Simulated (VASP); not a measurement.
# AlN (P6_3mc) in VASP: notebook

The runs below take AlN through single point, with revPBE, PBE, PBE+D4.

All numbers are computed with VASP 6.6.1; they aren't measurements. Logs are shortened: lines on timing, memory, paths and dates and some standing lists are left out, and cuts for length are marked.

**Experimental background.**

“Self-assembly of well-separated AlN nanowires directly on sputtered metallic TiN films”, 2019, arxiv:1910.07391 quotes, for a bulk crystal of AlN at 10 K: band gap 6.034 eV (an exciton energy, a little under the gap).

How close the calculation comes is told below.

## 1. The cell of the first run

It takes space group P6_3mc (No. 186, hexagonal). Conventional cell: a = 3.105 Å, b = 3.105 Å, c = 4.964 Å, α = 90.00°, β = 90.00°, γ = 120.00°. Al (site symmetry 3m) has 4 N at 1.89 to 1.90 Å within 2.5 Å. Within 2.5 Å of N (site symmetry 3m) lie 4 Al at 1.89 to 1.90 Å.

## 2. Single point, revPBE (10.36 Å³/atom)

File INCAR:

```
PREC     = Accurate       # precision mode
ENCUT    = 600            # plane-wave cutoff, eV
EDIFF    = 1E-6           # SCF threshold, eV
ISMEAR   = 0              # smearing method
SIGMA    = 0.05           # smearing width, eV
LREAL    = F              # projectors in reciprocal space
LASPH    = T              # aspherical terms in the spheres
NELM     = 120            # most SCF steps
ALGO     = Normal         # electronic algorithm
ISIF     = 2              # what is computed and relaxed
LWAVE    = F              # write WAVECAR
LCHARG   = F              # write CHGCAR
GGA      = RE             # functional
NBANDS   = 16             # bands
GGA_COMPAT= F
```

File KPOINTS:

```
regular mesh
0
Gamma
  8 8 6
```

File POSCAR:

```
AlN
1.0
    3.1048428616      0.0000000000      0.0000000000
   -1.5524214308      2.6888727929      0.0000000000
    0.0000000000      0.0000000000      4.9642350655
Al N
2 2
Direct
    0.3333333333      0.6666666667      0.0013998370
    0.6666666667      0.3333333333      0.5013998370
    0.3333333333      0.6666666667      0.3836001630
    0.6666666667      0.3333333333      0.8836001630
```

Potentials or basis: VASP PAW PBE potentials, release 64 (Al, N).

Launch:

```sh
cat potpaw_PBE.64/Al/POTCAR potpaw_PBE.64/N/POTCAR > POTCAR
mpirun -np 1 vasp_std > vasp.out
```

OUTCAR:

```text
PREC = Accurate
   ENCUT = 600
   EDIFF = 1E-6
   ISMEAR = 0
   LREAL = F
   LASPH = T
   NELM = 120
   ISIF = 2
   GGA = RE

 ion  position               nearest neighbor table
   1  0.333  0.667  0.001-   4 1.89   4 1.89   4 1.89   3 1.90   2 3.06   2 3.06   2 3.06   2 3.06
                             2 3.06   2 3.06
   2  0.667  0.333  0.501-   3 1.89   3 1.89   3 1.89   4 1.90   1 3.06   1 3.06   1 3.06   1 3.06
                             1 3.06   1 3.06
   3  0.333  0.667  0.384-   2 1.89   2 1.89   2 1.89   1 1.90
   4  0.667  0.333  0.884-   1 1.89   1 1.89   1 1.89   2 1.90

  LATTYP: Found a hexagonal cell.
 ALAT       =     3.1048428616
 C/A-ratio  =     1.5988683765

  Lattice vectors:

 A1 = (   3.1048428616,   0.0000000000,   0.0000000000)
 A2 = (  -1.5524214308,   2.6888727929,   0.0000000000)
 A3 = (   0.0000000000,   0.0000000000,   4.9642350655)

Analysis of symmetry for initial positions (statically):
=====================================================================
 Subroutine PRICEL returns:
 Original cell was already a primitive cell.

 Routine SETGRP: Setting up the symmetry group for a
 hexagonal supercell.

 Subroutine GETGRP returns: Found 12 space group operations
 (whereof  6 operations were pure point group operations)
 out of a pool of 24 trial point group operations.

The static configuration has the point symmetry C_3v.
 The point group associated with its full space group is C_6v.

Analysis of symmetry for dynamics (positions and initial velocities):
=====================================================================
 Subroutine PRICEL returns:
 Original cell was already a primitive cell.

 Routine SETGRP: Setting up the symmetry group for a
 hexagonal supercell.

 Subroutine GETGRP returns: Found 12 space group operations
 (whereof  6 operations were pure point group operations)
 out of a pool of 24 trial point group operations.

The dynamic configuration has the point symmetry C_3v.
 The point group associated with its full space group is C_6v.

 Subroutine INISYM returns: Found 12 space group operations
 (whereof  6 operations are pure point group operations),
 and found     1 'primitive' translations

----------------------------------------------------------------------------------------

                                     Primitive cell

  volume of cell :      41.4441

  direct lattice vectors                    reciprocal lattice vectors
     3.104842862  0.000000000  0.000000000     0.322077491  0.185951526  0.000000000
    -1.552421431  2.688872793  0.000000000     0.000000000  0.371903053  0.000000000
     0.000000000  0.000000000  4.964235065     0.000000000  0.000000000  0.201440904

  length of vectors
     3.104842862  3.104842862  4.964235065     0.371903053  0.371903053  0.201440904

  position of ions in fractional coordinates (direct lattice)
     0.333333333  0.666666667  0.001399837
     0.666666667  0.333333333  0.501399837
     0.333333333  0.666666667  0.383600163
     0.666666667  0.333333333  0.883600163

  ion indices of the primitive-cell ions
   primitive index   ion index
                 1           1
                 2           2
                 3           3
                 4           4

----------------------------------------------------------------------------------------

 KPOINTS: regular mesh

Automatic generation of k-mesh.
 Grid dimensions read from file:
 generate k-points for:    8    8    6

 Generating k-lattice:

  Cartesian coordinates                     Fractional coordinates (reciprocal lattice)
     0.040259686  0.023243941  0.000000000     0.125000000 -0.000000000  0.000000000
     0.000000000  0.046487882  0.000000000     0.000000000  0.125000000  0.000000000
     0.000000000  0.000000000  0.033573484     0.000000000  0.000000000  0.166666667

  Length of vectors
     0.046487882  0.046487882  0.033573484

  Shift w.r.t. Gamma in fractional coordinates (k-lattice)
     0.000000000  0.000000000  0.000000000

 Subroutine IBZKPT returns following result:
 ===========================================

 Found     40 irreducible k-points:

 Following reciprocal coordinates:
            Coordinates               Weight
  0.000000  0.000000  0.000000      1.000000
  0.125000 -0.000000  0.000000      6.000000
  0.250000 -0.000000  0.000000      6.000000
  0.375000 -0.000000  0.000000      6.000000
  0.500000 -0.000000  0.000000      3.000000
  0.125000  0.125000  0.000000      6.000000
[... 16 lines left out ...]
  0.250000 -0.000000  0.333333     12.000000
  0.375000 -0.000000  0.333333     12.000000
 [... further k-points ...]
   k-points           NKPTS =     40   k-points in BZ     NKDIM =     40   number of bands    NBANDS=     16
   number of dos      NEDOS =    301   number of ions     NIONS =      4
   total plane-waves  NPLWV =  31360
   dimension x,y,z NGX =    28 NGY =   28 NGZ =   40
   dimension x,y,z NGXF=    56 NGYF=   56 NGZF=   80
   ions per type =               2   2
   NGX,Y,Z   is equivalent  to a cutoff of  14.99, 14.99, 13.40 a.u.
   NGXF,Y,Z  is equivalent  to a cutoff of  29.98, 29.98, 26.79 a.u.
 SYSTEM =  unknown system
   PREC   = accura    normal or accurate (medium, high low for compatibility)
   ISTART =      0    job   : 0-new  1-cont  2-samecut
   ICHARG =      2    charge: 1-file 2-atom 10-const
   ISPIN  =      1    spin polarized calculation?
   LNONCOLLINEAR =      F non collinear calculations
   LSORBIT =      F    spin-orbit coupling
   LASPH  =      T    aspherical Exc in radial PAW
   ENCUT  =  600.0 eV  44.10 Ry    6.64 a.u.   6.20  6.20  9.91*2*pi/ulx,y,z
   NELM   =    120;   NELMIN=  2; NELMDL= -5     # of ELM steps
   EDIFF  = 0.1E-05   stopping-criterion for ELM
   LREAL  =      F    real-space projection
   EDIFFG = 0.1E-04   stopping-criterion for IOM
   NSW    =      0    number of steps for IOM
   IBRION =     -1    ionic relax: 0-MD 1-quasi-New 2-CG
   NFREE  =      0    steps in history (QN), initial steepest desc. (CG)
   ISIF   =      2    stress and relaxation
   ISYM   =      2    0-nonsym 1-usesym 2-fastsym
   POTIM  = 0.5000    time-step for ionic-motion
   TEBEG  =    0.0;   TEEND  =   0.0 temperature during run
   PSTRESS=    0.0 pullay stress
   NELECT =      16.0000    total number of electrons
   NUPDOWN=      -1.0000    fix difference up-down
   EMIN   =  10.00;   EMAX   =-10.00  energy-range for DOS
   EFERMI =   0.00;   METHOD = LEGACY
   ISMEAR =     0;   SIGMA  =   0.05  broadening in eV -4-tet -1-fermi 0-gaus
   EFERMI_NEDOS =   21; number of points for ismear=-14 and -15
   IALGO  =     38    algorithm
   IMIX   =      4    mixing-type and parameters
     AMIX     =   0.40;   BMIX     =  1.00
     AMIX_MAG =   1.60;   BMIX_MAG =  1.00
  volume/ion in A,a.u.               =      10.36        69.92
  Fermi-wavevector in a.u.,A,eV,Ry     =   1.192049  2.252646 19.333616  1.420981
  Thomas-Fermi vector in A             =   2.328096
   LORBIT       =      0    0 simple, 1 ext, 2 COOP (PROOUT), +10 PAW based schemes
   GGA     = RE    functional components
   LHFCALC =     F    Hartree Fock is set to
   AEXX    =    0.0000 exact exchange contribution
   IVDW    =     0    specifies the selected vdW correction
   LEPSILON=     F    determine dielectric tensor
   LRPA    =     F    only Hartree local field effects (RPA)
 non-spin polarized calculation
 Gauss-broadening in eV      SIGMA  =   0.05
  energy-cutoff  :      600.00
  volume of cell :       41.44
 maximum number of plane-waves:      1412
 NGX is ok and might be reduce to    28

 number of electron      16.0000000 magnetization

 Free energy of the ion-electron system (eV)
  ---------------------------------------------------
  ext. energy  EPLUGINS =         0.00000000
  ---------------------------------------------------
  free energy    TOTEN  =       -28.54224305 eV

  energy without entropy =      -28.54224305  energy(sigma->0) =      -28.54224305

 E-fermi :   6.6079     XC(G=0): -10.8514

 val. band max:        6.3289673938   @ k =   0.0000   0.0000   0.0000
 cond. band min:      10.6272283024   @ k =   0.0000   0.0000   0.0000
 fundamental gap:      4.2982609085
 Fermi energy:         6.6079457483

 k-point     1 :       0.0000    0.0000    0.0000
  band No.  band energies     occupation
      1      -8.9522      2.00000
      2      -6.7962      2.00000
      3       0.3154      2.00000
      4       5.4390      2.00000
      5       5.4390      2.00000
      6       6.0925      2.00000
[... 8 lines left out ...]
     15      19.5940      0.00000
     16      19.6066      0.00000

 k-point     2 :       0.1250   -0.0000    0.0000
  band No.  band energies     occupation
      1      -8.7543      2.00000
      2      -6.6869      2.00000
      3       0.5520      2.00000
      4       4.5741      2.00000
      5       5.1965      2.00000
      6       5.2755      2.00000
[... 8 lines left out ...]
     15      19.2764      0.00000
     16      19.5182      0.00000

 k-point     3 :       0.2500   -0.0000    0.0000
  band No.  band energies     occupation
      1      -8.2028      2.00000
      2      -6.4296      2.00000
      3       1.2316      2.00000
      4       2.8540      2.00000
      5       3.8518      2.00000
      6       4.7325      2.00000
[... 8 lines left out ...]
     15      18.5990      0.00000
     16      19.7148      0.00000

 k-point     4 :       0.3750   -0.0000    0.0000
  band No.  band energies     occupation
      1      -7.4579      2.00000
      2      -6.2461      2.00000
      3       1.4099      2.00000
      4       2.2257      2.00000
      5       2.6501      2.00000
      6       4.3542      2.00000
[... 8 lines left out ...]
     15      18.7033      0.00000
     16      21.3349      0.00000

 k-point     5 :       0.5000   -0.0000    0.0000
  band No.  band energies     occupation
      1      -6.9863      2.00000
      2      -6.2893      2.00000
      3       0.8585      2.00000
      4       2.1526      2.00000
      5       2.9700      2.00000
      6       4.2134      2.00000
[... 8 lines left out ...]
     15      19.2424      0.00000
     16      21.6683      0.00000

 k-point     6 :       0.1250    0.1250    0.0000
  band No.  band energies     occupation
      1      -8.3787      2.00000
      2      -6.5021      2.00000
      3       1.0109      2.00000
      4       3.6468      2.00000
      5       3.8161      2.00000
      6       5.0581      2.00000
[... 8 lines left out ...]
     15      19.0847      0.00000
     16      19.6256      0.00000
[... 267 lines left out ...]
 k-point    21 :       0.0000    0.0000    0.3333
  band No.  band energies     occupation
      1      -8.5353      2.00000
      2      -7.4990      2.00000
      3       1.6641      2.00000
      4       4.4330      2.00000
      5       5.5952      2.00000
      6       5.5952      2.00000
[... 8 lines left out ...]
     15      18.4715      0.00000
     16      18.4715      0.00000

 k-point    22 :       0.1250   -0.0000    0.3333
  band No.  band energies     occupation
      1      -8.3489      2.00000
      2      -7.3509      2.00000
      3       1.7616      2.00000
      4       4.0671      2.00000
      5       4.9227      2.00000
      6       5.3946      2.00000
[... 8 lines left out ...]
     15      18.7242      0.00000
     16      18.8565      0.00000

 k-point    23 :       0.2500   -0.0000    0.3333
  band No.  band energies     occupation
      1      -7.8371      2.00000
      2      -6.9695      2.00000
      3       1.7568      2.00000
      4       2.8617      2.00000
      5       3.9151      2.00000
      6       4.9880      2.00000
[... 8 lines left out ...]
     15      18.8029      0.00000
     16      19.6825      0.00000

 k-point    24 :       0.3750   -0.0000    0.3333
  band No.  band energies     occupation
      1      -7.1763      2.00000
      2      -6.5697      2.00000
      3       1.0258      2.00000
      4       1.6670      2.00000
      5       3.8952      2.00000
      6       4.6430      2.00000
[... 8 lines left out ...]
     15      18.6716      0.00000
     16      20.6074      0.00000

 [... further k-points ...]
[... 5 lines left out ...]
  --------------------------------------------------------------------------------------
  -------------------------------------------------------------------------------------
  Total        1.9650534      1.9650534      2.0042661      0.0000000      0.0000000      0.0000000
  in kB       75.9666071     75.9666071     77.4825205      0.0000000      0.0000000      0.0000000
  external PRESSURE =      76.4719116 kB  Pullay stress =       0.0000000 kB

 VOLUME and BASIS-vectors are now :
 -----------------------------------------------------------------------------
  energy-cutoff  :      600.00
  volume of cell :       41.44
      direct lattice vectors                 reciprocal lattice vectors
     3.104842862  0.000000000  0.000000000     0.322077491  0.185951526  0.000000000
    -1.552421431  2.688872793  0.000000000     0.000000000  0.371903053  0.000000000
     0.000000000  0.000000000  4.964235065     0.000000000  0.000000000  0.201440904

 POSITION                                       TOTAL-FORCE (eV/Angst)
 -----------------------------------------------------------------------------------
     -0.00000      1.79258      0.00695        -0.000000      0.000000     -0.005733
      1.55242      0.89629      2.48907        -0.000000     -0.000000     -0.005733
     -0.00000      1.79258      1.90428         0.000000     -0.000000      0.005733
      1.55242      0.89629      4.38640        -0.000000     -0.000000      0.005733
 -----------------------------------------------------------------------------------
    total drift:                               -0.000000     -0.000000     -0.000498

  FREE ENERGIE OF THE ION-ELECTRON SYSTEM (eV)
  ---------------------------------------------------
  free  energy   TOTEN  =       -28.5422430531 eV

  energy  without entropy=      -28.5422430531  energy(sigma->0) =      -28.54224305
```

Run time: 61 s. Hardware: 1 thread of Intel Xeon 8259CL, shared host; peak memory 0.18 GiB.

Results:

```
Free energy            : -28.5422 eV
Pressure               : 7.6 GPa
Largest force          : 0.006 eV/Å
Band gap on the k mesh : 4.30 eV
```

Forces on the atoms (eV/Å):
```
Al   0.000  0.000 -0.006
Al   0.000  0.000 -0.006
N    0.000  0.000  0.006
N    0.000  0.000  0.006
```

Levels at points of the mesh, in eV from the valence-band top:
```csv
k point,band 4,band 5,band 6,band 7,band 8,band 9,band 10,band 11,band 12,band 13
"(0.00, 0.00, 0.00)",-0.89,-0.89,-0.24,-0.24,0.00,4.30,6.77,10.74,11.25,11.25
"(0.50, 0.00, 0.00)",-4.18,-3.36,-2.12,-1.78,-0.71,5.87,5.89,8.30,10.38,10.99
"(0.00, 0.00, 0.50)",-3.34,-0.57,-0.57,-0.57,-0.57,6.57,6.57,10.46,10.46,11.56
"(0.50, 0.00, 0.50)",-5.62,-1.49,-1.49,-1.37,-1.37,5.38,5.38,9.36,9.36,11.98
```

Caveat: the cell stands under pressure; the PAW data sets were made with another functional, which shifts forces and pressure a little. As with any semilocal functional, this revPBE gap is likely too small.

## 3. Single point, PBE

This run uses another cell than the first one, of 10.43 Å³/atom.

File INCAR:

```
PREC = Accurate
ENCUT = 600
EDIFF = 1E-6
ISMEAR = 0
SIGMA = 0.05
LREAL = F
LASPH = T
NELM = 120
ALGO = Normal
ISIF = 2
LWAVE = F
LCHARG = F
GGA = PE
NBANDS = 16
GGA_COMPAT = F
```

KPOINTS is that of step 2.

File POSCAR:

```
AlN
1.0
    3.1110016497      0.0000000000      0.0000000000
   -1.5555008249      2.6942064599      0.0000000000
    0.0000000000      0.0000000000      4.9779991970
Al N
2 2
Direct
    0.3333333333      0.6666666667      0.0000000000
    0.6666666667      0.3333333333      0.5000000000
    0.3333333333      0.6666666667      0.3850000000
    0.6666666667      0.3333333333      0.8850000000
```

Potentials or basis: VASP PAW PBE potentials, release 64 (Al, N).

Launch:

```sh
cat potpaw_PBE.64/Al/POTCAR potpaw_PBE.64/N/POTCAR > POTCAR
mpirun -np 1 vasp_std > vasp.out
```

OUTCAR:

```text
PREC = Accurate
   ENCUT = 600
   EDIFF = 1E-6
   ISMEAR = 0
   LREAL = F
   LASPH = T
   NELM = 120
   ISIF = 2
   GGA = PE

 ion  position               nearest neighbor table
   1  0.333  0.667  0.000-   4 1.89   4 1.89   4 1.89   3 1.92   2 3.07   2 3.07   2 3.07   2 3.07
                             2 3.07   2 3.07
   2  0.667  0.333  0.500-   3 1.89   3 1.89   3 1.89   4 1.92   1 3.07   1 3.07   1 3.07   1 3.07
                             1 3.07   1 3.07
   3  0.333  0.667  0.385-   2 1.89   2 1.89   2 1.89   1 1.92
   4  0.667  0.333  0.885-   1 1.89   1 1.89   1 1.89   2 1.92
[... 661 lines left out ...]
  --------------------------------------------------------------------------------------
  -------------------------------------------------------------------------------------
  Total        1.1132990      1.1132990      0.6422942     -0.0000000     -0.0000000     -0.0000000
  in kB       42.7500354     42.7500354     24.6637239     -0.0000000     -0.0000000     -0.0000000
  external PRESSURE =      36.7212649 kB  Pullay stress =       0.0000000 kB

 VOLUME and BASIS-vectors are now :
 -----------------------------------------------------------------------------
  energy-cutoff  :      600.00
  volume of cell :       41.72
      direct lattice vectors                 reciprocal lattice vectors
     3.111001650  0.000000000  0.000000000     0.321439881  0.185583402  0.000000000
    -1.555500825  2.694206460  0.000000000     0.000000000  0.371166804  0.000000000
     0.000000000  0.000000000  4.977999197     0.000000000  0.000000000  0.200883922

 POSITION                                       TOTAL-FORCE (eV/Angst)
 -----------------------------------------------------------------------------------
     -0.00000      1.79614      0.00000         0.000000     -0.000000      0.181429
      1.55550      0.89807      2.48900        -0.000000      0.000000      0.181429
     -0.00000      1.79614      1.91653         0.000000     -0.000000     -0.181429
      1.55550      0.89807      4.40553        -0.000000      0.000000     -0.181429
 -----------------------------------------------------------------------------------
    total drift:                               -0.000000     -0.000000      0.000568

  FREE ENERGIE OF THE ION-ELECTRON SYSTEM (eV)
  ---------------------------------------------------
  free  energy   TOTEN  =       -29.7709861922 eV

  energy  without entropy=      -29.7709861922  energy(sigma->0) =      -29.77098619
```

stdout:

```text
POSCAR found type information on POSCAR AlN
 POSCAR found :  2 types and       4 ions
 scaLAPACK will be used
 LDA part: xc-table for (Slater+PW92), standard interpolation
 POSCAR, INCAR and KPOINTS ok, starting setup
 FFT: planning ... GRIDC
 FFT: planning ... GRID_SOFT
 FFT: planning ... GRID
 WAVECAR not read
 entering main loop
```

It took 53 s on 1 thread of Intel Xeon 8259CL, shared host; peak memory 0.18 GiB.

Results:

* Free energy: -29.7710 eV
* Pressure: 3.7 GPa
* Largest force: 0.181 eV/Å
* Band gap on the k mesh: 4.17 eV

Forces in eV/Å, atoms in the order of the input:
```
Al   0.000  0.000  0.181
Al   0.000  0.000  0.181
N    0.000  0.000 -0.181
N    0.000  0.000 -0.181
```

Levels at points of the mesh, in eV from the valence-band top:
```
           k point  band 5  band 6  band 7  band 8  band 9  band 10  band 11  band 12
(0.00, 0.00, 0.00)   -0.95   -0.29   -0.29    0.00    4.17     6.62    10.61    11.09
(0.50, 0.00, 0.00)   -3.38   -2.17   -1.80   -0.77    5.77     5.79     8.13    10.22
(0.00, 0.00, 0.50)   -0.63   -0.63   -0.63   -0.63    6.44     6.44    10.28    10.28
(0.50, 0.00, 0.50)   -1.54   -1.54   -1.39   -1.39    5.27     5.27     9.18     9.18
```

Caveat: the cell stands under pressure. PBE gaps usually lie below the measured ones, often by a third to a half.

(Part 1 of 2 ends here.)
